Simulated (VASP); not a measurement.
# Sc3Ag2Sn3 (P1) in VASP: single point with LDA

Aim: the single point of Sc3Ag2Sn3 with LDA.

Everything below comes from runs of VASP 6.6.1. Logs are shortened: lines on timing, memory, paths and dates and some standing lists are left out, and cuts for length are marked.

## 1. The cell of the first run

The typed cell holds 8 atoms: a = 6.980 Å, b = 7.224 Å, c = 4.281 Å, α = 88.43°, β = 89.28°, γ = 59.14°.

## 2. Single point, LDA

File INCAR:

```
SYSTEM = Sc3Ag2Sn3
PREC     = Accurate       ! precision mode
ENCUT    = 400            ! plane-wave cutoff, eV
EDIFF    = 1E-6           ! SCF threshold, eV
ISMEAR   = -1             ! smearing method
SIGMA    = 0.1            ! smearing width, eV
LREAL    = .False.        ! projectors in reciprocal space
LASPH    = .True.         ! aspherical terms in the spheres
NELM     = 120            ! most SCF steps
ALGO     = Normal         ! electronic algorithm
ISIF     = 2              ! what is computed and relaxed
LWAVE    = .False.        ! write WAVECAR
LCHARG   = .False.        ! write CHGCAR
GGA      = CA             ! functional
NBANDS   = 58             ! bands
GGA_COMPAT= .False.
```

File KPOINTS:

```
Automatic mesh
0
Gamma
  3 3 4
  0.5 0 0
```

File POSCAR:

```
Sc3Ag2Sn3
1.0
    3.3837170000      6.1053000000      0.0431690000
   -3.6279920000      6.2463330000      0.0972290000
   -0.0331210000      0.0496630000      4.2807390000
Sc Ag Sn
3 2 3
Direct
    0.5731320000      0.3971100000      0.3809110000
    0.4581850000      0.9629980000      0.5126340000
    0.9802100000      0.5806400000      0.4952920000
    0.8217880000      0.0309060000      0.9258480000
    0.0367070000      0.2092790000      0.0003910000
    0.6367760000      0.6825180000      0.9689410000
    0.3677330000      0.3159280000      0.0029230000
    0.0320360000      0.9645110000      0.5177220000
```

Potentials or basis: VASP PAW LDA potentials, release 64 (Sc_sv, Ag, Sn_d).

Run with:

```sh
$ cat potpaw_LDA.64/Sc_sv/POTCAR potpaw_LDA.64/Ag/POTCAR potpaw_LDA.64/Sn_d/POTCAR > POTCAR
$ mpirun -np 1 vasp_std > vasp.out
```

OUTCAR:

```text
SYSTEM = Sc3Ag2Sn3
   PREC = Accurate
   ENCUT = 400
   EDIFF = 1E-6
   ISMEAR = -1
   LREAL = .False.
   LASPH = .True.
   NELM = 120
   ISIF = 2
   GGA = CA

 ion  position               nearest neighbor table
   1  0.573  0.397  0.381-   7 2.45   6 2.88   4 3.05   8 3.17   7 3.19   5 3.23   4 3.24   6 3.47

   2  0.458  0.963  0.513-   6 2.59   6 2.94   8 2.97   7 3.12   7 3.15   3 3.25   5 3.30   5 3.35
                             4 3.35
   3  0.980  0.581  0.495-   6 2.92   8 2.98   6 3.10   7 3.19   7 3.21   2 3.25   5 3.26   5 3.32
                             4 3.43
   4  0.822  0.031  0.926-   8 2.17   5 2.46   7 2.78   8 2.85   1 3.05   1 3.24   2 3.35   6 3.37
                             3 3.43
   5  0.037  0.209  0.000-   4 2.46   8 2.77   7 2.79   8 2.81   6 3.11   1 3.23   3 3.26   2 3.30
                             3 3.32   2 3.35
   6  0.637  0.683  0.969-   2 2.59   1 2.88   3 2.92   2 2.94   3 3.10   5 3.11   4 3.37   1 3.47

   7  0.368  0.316  0.003-   1 2.45   4 2.78   5 2.79   2 3.12   2 3.15   1 3.19   3 3.19   3 3.21

   8  0.032  0.965  0.518-   4 2.17   5 2.77   5 2.81   4 2.85   2 2.97   3 2.98   1 3.17

  LATTYP: Found a triclinic cell.
 ALAT       =     8.1426359920
 B/A-ratio  =     1.4718680219
 C/A-ratio  =     0.5257701804
 COS(alpha) =     0.0018461626
 COS(beta)  =     0.5149861343
 COS(gamma) =     0.7345438202

  Lattice vectors:

 A1 = (   3.4168380000,   6.0556370000,  -4.2375700000)
 A2 = (  10.3954260000,   5.9642670000,  -0.0108910000)
 A3 = (   0.0331210000,  -0.0496630000,  -4.2807390000)

Analysis of symmetry for initial positions (statically):
=====================================================================
 Subroutine PRICEL returns:
 Original cell was already a primitive cell.

 Routine SETGRP: Setting up the symmetry group for a
 triclinic supercell.

 Subroutine GETGRP returns: Found  1 space group operations
 (whereof  1 operations were pure point group operations)
 out of a pool of  2 trial point group operations.

The static configuration has the point symmetry C_1 .

Analysis of symmetry for dynamics (positions and initial velocities):
=====================================================================
 Subroutine PRICEL returns:
 Original cell was already a primitive cell.

 Routine SETGRP: Setting up the symmetry group for a
 triclinic supercell.

 Subroutine GETGRP returns: Found  1 space group operations
 (whereof  1 operations were pure point group operations)
 out of a pool of  2 trial point group operations.

The dynamic configuration has the point symmetry C_1 .

 Subroutine INISYM returns: Found  1 space group operations
 (whereof  1 operations are pure point group operations),
 and found     1 'primitive' translations

----------------------------------------------------------------------------------------

                                     Primitive cell

  volume of cell :     185.2604

  direct lattice vectors                    reciprocal lattice vectors
     3.383717000  6.105300000  0.043169000     0.144305507  0.083813208  0.000144164
    -3.627992000  6.246333000  0.097229000    -0.141061205  0.078193942 -0.001998588
    -0.033121000  0.049663000  4.280739000     0.001748697 -0.002621242  0.233648465

  length of vectors
     6.980407752  7.224157762  4.281155195     0.166879459  0.161296467  0.233669712

  position of ions in fractional coordinates (direct lattice)
     0.573132000  0.397110000  0.380911000
     0.458185000  0.962998000  0.512634000
     0.980210000  0.580640000  0.495292000
     0.821788000  0.030906000  0.925848000
     0.036707000  0.209279000  0.000391000
     0.636776000  0.682518000  0.968941000
     0.367733000  0.315928000  0.002923000
     0.032036000  0.964511000  0.517722000

  ion indices of the primitive-cell ions
   primitive index   ion index
                 1           1
                 2           2
                 3           3
                 4           4
                 5           5
                 6           6
                 7           7
                 8           8

----------------------------------------------------------------------------------------

 KPOINTS: Automatic mesh

Automatic generation of k-mesh.
 Grid dimensions read from file:
 generate k-points for:    3    3    4

 Generating k-lattice:

  Cartesian coordinates                     Fractional coordinates (reciprocal lattice)
     0.048101836  0.027937736  0.000048055     0.333333333  0.000000000  0.000000000
    -0.047020402  0.026064647 -0.000666196    -0.000000000  0.333333333  0.000000000
     0.000437174 -0.000655310  0.058412116     0.000000000 -0.000000000  0.250000000

  Length of vectors
     0.055626486  0.053765489  0.058417428

  Shift w.r.t. Gamma in fractional coordinates (k-lattice)
     0.500000000  0.000000000  0.000000000

 Subroutine IBZKPT returns following result:
 ===========================================

 Found     19 irreducible k-points:

 Following reciprocal coordinates:
            Coordinates               Weight
  0.166667  0.000000 -0.000000      2.000000
  0.500000  0.000000 -0.000000      1.000000
  0.166667  0.333333  0.000000      2.000000
  0.500000  0.333333  0.000000      2.000000
 -0.166667  0.333333  0.000000      2.000000
  0.166667  0.000000  0.250000      2.000000
[... 11 lines left out ...]
  0.500000  0.333333  0.500000      2.000000
 -0.166667  0.333333  0.500000      2.000000
   k-points           NKPTS =     19   k-points in BZ     NKDIM =     19   number of bands    NBANDS=     58
   number of dos      NEDOS =    301   number of ions     NIONS =      8
   total plane-waves  NPLWV =  64512
   dimension x,y,z NGX =    48 NGY =   48 NGZ =   28
   dimension x,y,z NGXF=    96 NGYF=   96 NGZF=   56
   ions per type =               3   2   3
   NGX,Y,Z   is equivalent  to a cutoff of  11.43, 11.05, 10.87 a.u.
   NGXF,Y,Z  is equivalent  to a cutoff of  22.86, 22.09, 21.75 a.u.
 SYSTEM =  Sc3Ag2Sn3
   PREC   = accura    normal or accurate (medium, high low for compatibility)
   ISTART =      0    job   : 0-new  1-cont  2-samecut
   ICHARG =      2    charge: 1-file 2-atom 10-const
   ISPIN  =      1    spin polarized calculation?
   LNONCOLLINEAR =      F non collinear calculations
   LSORBIT =      F    spin-orbit coupling
   LASPH  =      T    aspherical Exc in radial PAW
   ENCUT  =  400.0 eV  29.40 Ry    5.42 a.u.  11.38 11.78  6.98*2*pi/ulx,y,z
   NELM   =    120;   NELMIN=  2; NELMDL= -5     # of ELM steps
   EDIFF  = 0.1E-05   stopping-criterion for ELM
   LREAL  =      F    real-space projection
   EDIFFG = 0.1E-04   stopping-criterion for IOM
   NSW    =      0    number of steps for IOM
   IBRION =     -1    ionic relax: 0-MD 1-quasi-New 2-CG
   NFREE  =      0    steps in history (QN), initial steepest desc. (CG)
   ISIF   =      2    stress and relaxation
   ISYM   =      2    0-nonsym 1-usesym 2-fastsym
   POTIM  = 0.5000    time-step for ionic-motion
   TEBEG  =    0.0;   TEEND  =   0.0 temperature during run
   PSTRESS=    0.0 pullay stress
   NELECT =      97.0000    total number of electrons
   NUPDOWN=      -1.0000    fix difference up-down
   EMIN   =  10.00;   EMAX   =-10.00  energy-range for DOS
   EFERMI =   0.00;   METHOD = LEGACY
   ISMEAR =    -1;   SIGMA  =   0.10  broadening in eV -4-tet -1-fermi 0-gaus
   EFERMI_NEDOS =   21; number of points for ismear=-14 and -15
   IALGO  =     38    algorithm
   IMIX   =      4    mixing-type and parameters
     AMIX     =   0.40;   BMIX     =  1.00
     AMIX_MAG =   1.60;   BMIX_MAG =  1.00
  volume/ion in A,a.u.               =      23.16       156.27
  Fermi-wavevector in a.u.,A,eV,Ry     =   1.319485  2.493466 23.688308  1.741041
  Thomas-Fermi vector in A             =   2.449380
   LORBIT       =      0    0 simple, 1 ext, 2 COOP (PROOUT), +10 PAW based schemes
   GGA     = CA    functional components
   LHFCALC =     F    Hartree Fock is set to
   AEXX    =    0.0000 exact exchange contribution
   IVDW    =     0    specifies the selected vdW correction
   LEPSILON=     F    determine dielectric tensor
   LRPA    =     F    only Hartree local field effects (RPA)
 non-spin polarized calculation
  energy-cutoff  :      400.00
  volume of cell :      185.26
 maximum number of plane-waves:      3384
 NGX is ok and might be reduce to    48
   NGX = 23   NGY = 23   NGZ = 13

 number of electron      97.0000022 magnetization

 Free energy of the ion-electron system (eV)
  ---------------------------------------------------
  ext. energy  EPLUGINS =         0.00000000
  ---------------------------------------------------
  free energy    TOTEN  =       -41.40818299 eV

  energy without entropy =      -41.27022979  energy(sigma->0) =      -41.33920639

 E-fermi :   6.1760     XC(G=0): -10.7488

 val. band max:        6.1220395276   @ k =   0.5000   0.0000   0.2500
 cond. band min:       6.2676190593   @ k =   0.1667   0.3333   0.0000
 fundamental gap:      0.1455795317
 Fermi energy:         6.1759731125

 k-point     1 :       0.1667    0.0000   -0.0000
  band No.  band energies     occupation
      1     -43.2252      2.00000
      2     -42.8454      2.00000
      3     -42.8084      2.00000
      4     -22.2344      2.00000
      5     -22.1855      2.00000
      6     -22.1518      2.00000
[... 50 lines left out ...]
     57       8.3398      0.00000
     58       8.4713      0.00000

 k-point     2 :       0.5000    0.0000   -0.0000
  band No.  band energies     occupation
      1     -43.2251      2.00000
      2     -42.8454      2.00000
      3     -42.8084      2.00000
      4     -22.2335      2.00000
      5     -22.1846      2.00000
      6     -22.1497      2.00000
[... 50 lines left out ...]
     57       8.6382      0.00000
     58       8.6877      0.00000
[... 974 lines left out ...]
     57       8.3052      0.00000
     58       8.3946      0.00000

 k-point    19 :      -0.1667    0.3333    0.5000
  band No.  band energies     occupation
      1     -43.2247      2.00000
      2     -42.8448      2.00000
      3     -42.8080      2.00000
      4     -22.2331      2.00000
      5     -22.1928      2.00000
      6     -22.1531      2.00000
[... 50 lines left out ...]
     57       8.2806      0.00000
     58       8.3842      0.00000

------------------------ aborting loop because EDIFF is reached ----------------------------------------

  FORCE on cell =-STRESS in cart. coord.  units (eV):
  Direction    XX          YY          ZZ          XY          YZ          ZX
  --------------------------------------------------------------------------------------
  -------------------------------------------------------------------------------------
  Total       -0.7776807      5.9713035     10.0144362      4.1249876     -2.3123901     -3.1731231
  in kB       -6.7255737     51.6413025     86.6073088     35.6739076    -19.9981187    -27.4419498
  external PRESSURE =      43.8410125 kB  Pullay stress =       0.0000000 kB

 VOLUME and BASIS-vectors are now :
 -----------------------------------------------------------------------------
  energy-cutoff  :      400.00
  volume of cell :      185.26
      direct lattice vectors                 reciprocal lattice vectors
     3.383717000  6.105300000  0.043169000     0.144305507  0.083813208  0.000144164
    -3.627992000  6.246333000  0.097229000    -0.141061205  0.078193942 -0.001998588
    -0.033121000  0.049663000  4.280739000     0.001748697 -0.002621242  0.233648465

 POSITION                                       TOTAL-FORCE (eV/Angst)
 -----------------------------------------------------------------------------------
      0.48599      5.99854      1.69393         0.235593      2.591751      3.011115
     -1.96036      8.83802      2.30786        -1.523375      0.916009     -1.258378
      1.19379      9.63594      2.21899         0.984917     -0.112848     -0.156104
      2.63791      5.25629      4.00179        -3.492550     -5.802997      5.925361
     -0.63507      1.53135      0.02361        -0.455271      2.434800      0.453709
     -0.35359      8.19906      4.24163         1.490899     -0.186414      1.038775
      0.09802      4.21866      0.05910        -1.228065     -2.753189     -2.407720
     -3.40798      6.24596      2.31139         3.987851      2.912888     -6.606759
 -----------------------------------------------------------------------------------
    total drift:                                0.000316     -0.000913     -0.001776

  FREE ENERGIE OF THE ION-ELECTRON SYSTEM (eV)
  ---------------------------------------------------
  free  energy   TOTEN  =       -41.4081829867 eV

  energy  without entropy=      -41.2702297943  energy(sigma->0) =      -41.33920639
```

It took 1.7 min on 1 thread of Intel Xeon 8481C, shared host; peak memory 0.27 GiB.

Results:

```
Free energy            : -41.4082 eV
Pressure               : 4.4 GPa
Largest force          : 8.999 eV/Å
Band gap on the k mesh : zero (an odd number of electrons rules out a gap without spin polarisation)
```

Forces in eV/Å, atoms in the order of the input:
```
Sc   0.236  2.592  3.011
Sc  -1.523  0.916 -1.258
Sc   0.985 -0.113 -0.156
Ag  -3.493 -5.803  5.925
Ag  -0.455  2.435  0.454
Sn   1.491 -0.186  1.039
Sn  -1.228 -2.753 -2.408
Sn   3.988  2.913 -6.607
```

Stress tensor (GPa, compression positive):
```
-0.67  3.57 -2.74
 3.57  5.16 -2.00
-2.74 -2.00  8.66
```

Levels at points of the mesh, in eV from the Fermi level:
| k point | band 45 | band 46 | band 47 | band 48 | band 49 | band 50 | band 51 | band 52 | band 53 | band 54 |
| --- | --- | --- | --- | --- | --- | --- | --- | --- | --- | --- |
| (0.50, 0.00, 0.00) | -0.68 | -0.46 | -0.34 | -0.25 | 0.28 | 0.39 | 0.56 | 0.87 | 1.44 | 1.59 |
| (0.50, 0.00, 0.50) | -1.52 | -1.20 | -0.90 | -0.64 | -0.16 | 0.88 | 0.95 | 1.09 | 1.46 | 1.62 |

Caveat: the k points lie up to 0.37 Å⁻¹ apart, too coarse for converged energies and pressures of a metal; spin-orbit coupling is left out, which moves the levels of the heavy elements; forces of over 1 eV/Å act on the atoms, so gaps and moduli don't describe the material at rest.

The gap in the log of VASP goes by the Fermi energy; the results here count the filled bands.